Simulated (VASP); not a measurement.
# MgO (Fm-3m) in VASP: a series of runs, part 2 of 2

VASP 6.6.1.

### Step 3. Single point, PBE (9.91 Å³/atom)

This run uses another cell than the first one, of 9.91 Å³/atom.

Contents of INCAR:

```
PREC = Accurate
ENCUT = 600
EDIFF = 1E-6
ISMEAR = 0
SIGMA = 0.02
LREAL = F
LASPH = T
NELM = 120
ALGO = Normal
ISIF = 2
LWAVE = F
LCHARG = T
GGA = PE
LELF = T
LVHAR = T
NBANDS = 11
GGA_COMPAT = F
```

Contents of KPOINTS:

```
regular mesh
0
Gamma
  14 14 14
```

Contents of POSCAR:

```
MgO
1.0
    0.0000000000      2.1479027250      2.1479027250
    2.1479027250      0.0000000000      2.1479027250
    2.1479027250      2.1479027250      0.0000000000
Mg O
1 1
Direct
    0.0000000000      0.0000000000      0.0000000000
    0.5000000000      0.5000000000      0.5000000000
```

Potentials or basis: VASP PAW PBE potentials, release 64 (Mg, O).

Started as:

```console
$ cat potpaw_PBE.64/Mg/POTCAR potpaw_PBE.64/O/POTCAR > POTCAR
$ mpirun -np 1 vasp_std > vasp.out
```

OUTCAR:

```text
PREC = Accurate
   ENCUT = 600
   EDIFF = 1E-6
   ISMEAR = 0
   LREAL = F
   LASPH = T
   NELM = 120
   ISIF = 2
   GGA = PE

 ion  position               nearest neighbor table
   1  0.000  0.000  0.000-   2 2.15   2 2.15   2 2.15   2 2.15   2 2.15   2 2.15
   2  0.500  0.500  0.500-   1 2.15   1 2.15   1 2.15   1 2.15   1 2.15   1 2.15

  LATTYP: Found a face centered cubic cell.
 ALAT       =     4.2958054500

  Lattice vectors:

 A1 = (   0.0000000000,   2.1479027250,   2.1479027250)
 A2 = (   2.1479027250,   0.0000000000,   2.1479027250)
[... 513 lines left out ...]
      7      18.1108      0.00000
      8      19.1874      0.00000
      9      20.2508      0.00000
     10      24.3250      0.00000
     11      26.1596      0.00000

 [... further k-points ...]
[... 5 lines left out ...]
  --------------------------------------------------------------------------------------
  -------------------------------------------------------------------------------------
  Total       -0.6370373     -0.6370373     -0.6370373      0.0000000      0.0000000      0.0000000
  in kB      -51.4993342    -51.4993342    -51.4993342      0.0000000      0.0000000      0.0000000
  external PRESSURE =     -51.4993342 kB  Pullay stress =       0.0000000 kB

 VOLUME and BASIS-vectors are now :
 -----------------------------------------------------------------------------
  energy-cutoff  :      600.00
  volume of cell :       19.82
      direct lattice vectors                 reciprocal lattice vectors
     0.000000000  2.147902725  2.147902725    -0.232785216  0.232785216  0.232785216
     2.147902725  0.000000000  2.147902725     0.232785216 -0.232785216  0.232785216
     2.147902725  2.147902725  0.000000000     0.232785216  0.232785216 -0.232785216

 POSITION                                       TOTAL-FORCE (eV/Angst)
 -----------------------------------------------------------------------------------
      0.00000      0.00000      0.00000         0.000000      0.000000      0.000000
      2.14790      2.14790      2.14790         0.000000      0.000000      0.000000
 -----------------------------------------------------------------------------------
    total drift:                               -0.000000     -0.000000      0.000000

  FREE ENERGIE OF THE ION-ELECTRON SYSTEM (eV)
  ---------------------------------------------------
  free  energy   TOTEN  =       -11.9050921171 eV

  energy  without entropy=      -11.9050921171  energy(sigma->0) =      -11.90509212
```

OSZICAR:

```text
N       E                     dE             d eps       ncg     rms          rms(c)
DAV:   1     0.190171234450E+02    0.19017E+02   -0.48251E+03  2544   0.722E+02
DAV:   2    -0.126843840919E+02   -0.31702E+02   -0.30422E+02  2667   0.145E+02
DAV:   3    -0.134575425866E+02   -0.77316E+00   -0.77245E+00  2751   0.204E+01
DAV:   4    -0.134595046816E+02   -0.19621E-02   -0.19621E-02  2495   0.117E+00
DAV:   5    -0.134595113079E+02   -0.66263E-05   -0.66263E-05  2672   0.668E-02    0.717E+00
DAV:   6    -0.119287656981E+02    0.15307E+01   -0.92450E+00  2381   0.164E+01    0.234E+00
DAV:   7    -0.119116876342E+02    0.17078E-01   -0.69725E-02  2516   0.229E+00    0.136E+00
DAV:   8    -0.119056030247E+02    0.60846E-02   -0.33088E-02  2399   0.202E+00    0.264E-01
DAV:   9    -0.119051469737E+02    0.45605E-03   -0.63649E-04  2615   0.178E-01    0.151E-01
DAV:  10    -0.119050913650E+02    0.55609E-04   -0.58703E-04  2492   0.183E-01    0.793E-03
DAV:  11    -0.119050921171E+02   -0.75213E-06   -0.36632E-06  2669   0.152E-02
   1 F= -.11905092E+02 E0= -.11905092E+02  d E =-.821736E-15
```

Wall time 18 s (1 thread of Intel Xeon 8481C, shared host); peak memory 0.16 GiB.

Results:

- Free energy: -11.9051 eV
- Pressure: -5.1 GPa
- Band gap on the k mesh: 4.17 eV

Levels at points of the mesh, in eV from the valence-band top:
| k point | band 1 | band 2 | band 3 | band 4 | band 5 | band 6 | band 7 | band 8 | band 9 |
| --- | --- | --- | --- | --- | --- | --- | --- | --- | --- |
| (0.00, 0.00, 0.00) | -16.97 | 0.00 | 0.00 | 0.00 | 4.17 | 15.47 | 15.47 | 15.47 | 19.23 |
| (0.50, 0.00, 0.00) | -15.83 | -4.36 | -0.59 | -0.59 | 7.53 | 11.94 | 15.71 | 15.71 | 20.02 |
| (0.50, 0.50, 0.00) | -15.59 | -3.85 | -1.27 | -1.27 | 9.04 | 9.34 | 12.48 | 18.09 | 18.09 |

Caveat: the cell stands under tension.

### Step 4. Single point, PBE (8.75 Å³/atom)

This run uses another cell than the first one, of 8.75 Å³/atom.

Contents of INCAR:

```
PREC     = Accurate       # precision mode
ENCUT    = 600            # plane-wave cutoff, eV
EDIFF    = 1E-6           # SCF threshold, eV
ISMEAR   = 0              # smearing method
SIGMA    = 0.02           # smearing width, eV
LREAL    = F              # projectors in reciprocal space
LASPH    = T              # aspherical terms in the spheres
NELM     = 120            # most SCF steps
ALGO     = Normal         # electronic algorithm
ISIF     = 2              # what is computed and relaxed
LWAVE    = F              # write WAVECAR
LCHARG   = F              # write CHGCAR
GGA      = PE             # functional
NBANDS   = 11             # bands
GGA_COMPAT= F
```

KPOINTS is that of step 3.

Contents of POSCAR:

```
MgO
1.0
    0.0000000000      2.0610221769      2.0610221769
    2.0610221769      0.0000000000      2.0610221769
    2.0610221769      2.0610221769      0.0000000000
Mg O
1 1
Direct
    0.0000000000      0.0000000000      0.0000000000
    0.5000000000      0.5000000000      0.5000000000
```

Started as:

```console
$ cat potpaw_PBE.64/Mg/POTCAR potpaw_PBE.64/O/POTCAR > POTCAR
$ mpirun -np 1 vasp_std > vasp.out
```

Run time: 13 s. Hardware: 1 thread of Intel Xeon 8481C, shared host; peak memory 0.16 GiB.

Results (log left out):

```
Free energy            : -11.8357 eV
Pressure               : 16.1 GPa
Band gap on the k mesh : 5.38 eV
```

Levels at points of the mesh, in eV from the valence-band top:
```
           k point  band 1  band 2  band 3  band 4  band 5  band 6  band 7  band 8
(0.00, 0.00, 0.00)  -17.61    0.00    0.00    0.00    5.38   16.17   16.17   16.17
(0.50, 0.00, 0.00)  -16.15   -4.91   -0.73   -0.73    8.32   13.36   16.99   16.99
(0.50, 0.50, 0.00)  -15.87   -4.36   -1.44   -1.44    9.19   10.70   13.81   19.99
```

Caveat: the cell stands under pressure.

### Step 5. The runs side by side

| cell | gap on the mesh (eV) | pressure (GPa) |
| --- | --- | --- |
| a = 3.067 Å, angles 60.0°, 2 atoms | 3.92 | -8.7 |
| a = 3.038 Å, angles 60.0°, 2 atoms | 4.17 | -5.1 |
| a = 2.915 Å, angles 60.0°, 2 atoms | 5.38 | 16.1 |

Alike in all rows: task single point; level PBE; potentials or basis VASP PAW PBE potentials, release 64 (Mg, O); no spin polarisation; k mesh 14 × 14 × 14; cutoff (eV) 600; smearing gaussian 0.02 eV.

Caveats: the cell stands under tension (at least some runs); the cell stands under pressure (at least some runs).

Absolute energies hang on the potentials; compare differences alone.
